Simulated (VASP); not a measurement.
The system is AlAu.

```
Al Au
1.0
     3.22394    0.00000    0.00000
     0.00000    3.22394    0.00000
     0.00000    0.00000    3.22394
Al Au
1 1
Direct
  0.92500 0.92500 0.92500
  0.57500 0.57500 0.57500
```

This cell differs from its parent crystal: shortest bond scaled by 0.7.

Base run:

* Program: VASP 6.6.1
* Functional: r2SCAN
* Potentials or basis: VASP PAW PBE potentials, release 64 (Al, Au)
* Cutoff: 520 eV
* k mesh: 9 × 9 × 9
* Occupations: fermi-dirac, width 0.05 eV
* Spin: no spin polarisation

Its results: band gap on the k mesh zero (band 7 reaches 13.05 eV, above the bottom of band 8 at 8.18 eV); pressure 33.9 GPa; largest force 10.070 eV/Å.

**Question.** The run is repeated on the same cell with these changes: potentials or basis from VASP PAW PBE potentials, release 64 (Al, Au) to VASP PAW PBE potentials, release 64 (Al, Au_sv_GW); cutoff from 520 eV to 440 eV; further incar settings from ALGO = Normal; EDIFF = 1e-08; NBANDS = 14 to ALGO = Normal; EDIFF = 1e-08; NBANDS = 18; valence electrons from 14 to 22. What comes out?

**Answer.** Band gap on the k mesh zero (band 11 reaches 12.70 eV, above the bottom of band 12 at 7.82 eV); pressure 31.6 GPa; largest force 10.049 eV/Å.

Caveats: the PAW data sets were made with another functional, which shifts forces and pressure a little; spin-orbit coupling is left out, which moves the levels of the heavy elements.

Cost: of two timed runs behind this (inputs of 2 atoms), the shorter took 40 s of wall time and the longer 54 s, on one MPI rank of Intel Xeon 6975P-C (Granite Rapids). Launch command: `mpirun -np 1 vasp_std > vasp.out`. The hosts were shared with other jobs.
